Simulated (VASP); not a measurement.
Crystal: BeH2.

```
Be H
1.0
     2.36986    0.00000    0.00000
    -1.18493    2.05235    0.00000
     0.00000    0.00000    4.67907
Be H
1 2
Direct
  0.00000 0.00000 0.50000
  0.00000 0.00000 0.77077
  0.00000 0.00000 0.22923
```

The cell was generated, and may not be a known phase.

- Program: VASP 6.6.1
- Task: relaxation of cell and atoms
- Functional: PBE
- Potentials or basis: VASP PAW PBE potentials, release 64 (Be, H)
- Cutoff: 600 eV
- k mesh: 7 × 7 × 3
- Occupations: gaussian, width 0.15 eV
- Spin: no spin polarisation

At the start: pressure 14.5 GPa; volume 7.59 Å³/atom.

Problem. How do energy, volume and symmetry change on relaxing?

Solution. Over 14 steps the energy falls by 173.9 meV/atom and the volume is 16.91 Å³/atom (+122.9 %); space group P6/mmm (No. 191, to 0.1 Å) before and after.

Step by step:
| step | energy change (eV) | largest force (eV/Å) | pressure (GPa) | volume (Å³) |
| --- | --- | --- | --- | --- |
| 1 | 0.0000 | 1.1886 | 14.50 | 22.76 |
| 2 | -0.1393 | 0.3959 | 1.92 | 25.09 |
| 3 | -0.1433 | 0.2058 | 3.50 | 24.72 |
| 4 | -0.2101 | 0.2457 | 3.35 | 25.84 |
| 5 | -0.3647 | 0.1416 | 2.79 | 29.29 |
| 6 | -0.4524 | 0.3500 | 3.13 | 36.57 |
| 7 | -0.4762 | 0.4398 | -0.35 | 40.68 |
| 8 | -0.4794 | 0.2517 | 0.45 | 39.58 |
| 9 | -0.4865 | 0.2262 | 0.40 | 40.49 |
| 10 | -0.5033 | 0.1409 | 0.31 | 43.30 |
| 11 | -0.5176 | 0.0651 | 0.34 | 49.31 |
| 12 | -0.5089 | 0.4296 | -1.25 | 52.33 |
| 13 | -0.5195 | 0.0880 | -0.17 | 50.21 |
| 14 | -0.5217 | 0.0716 | -0.18 | 50.72 |

Final structure:
```
CELL_PARAMETERS angstrom
3.39903 0.00000 0.00000
-1.69951 2.94365 0.00000
0.00000 0.00000 5.06969
ATOMIC_POSITIONS crystal
Be 0.00000 0.00000 0.50000
H 0.00000 0.00000 0.76389
H 0.00000 0.00000 0.23611
```

Caveat: the k points lie up to 0.41 Å⁻¹ apart in the final cell; the volume moved by over 15 % at a fixed basis, so the end points are rough; the relaxation stopped at a loose force limit of 0.08 eV/Å, so its end isn't a converged minimum.

Run time: the PBE cell relaxation behind this (3 atoms in its input) took 31 s (wall time) on one MPI rank of Intel Xeon 8481C. Command: `mpirun -np 1 vasp_std > vasp.out`. The host was shared, so the time is rough.
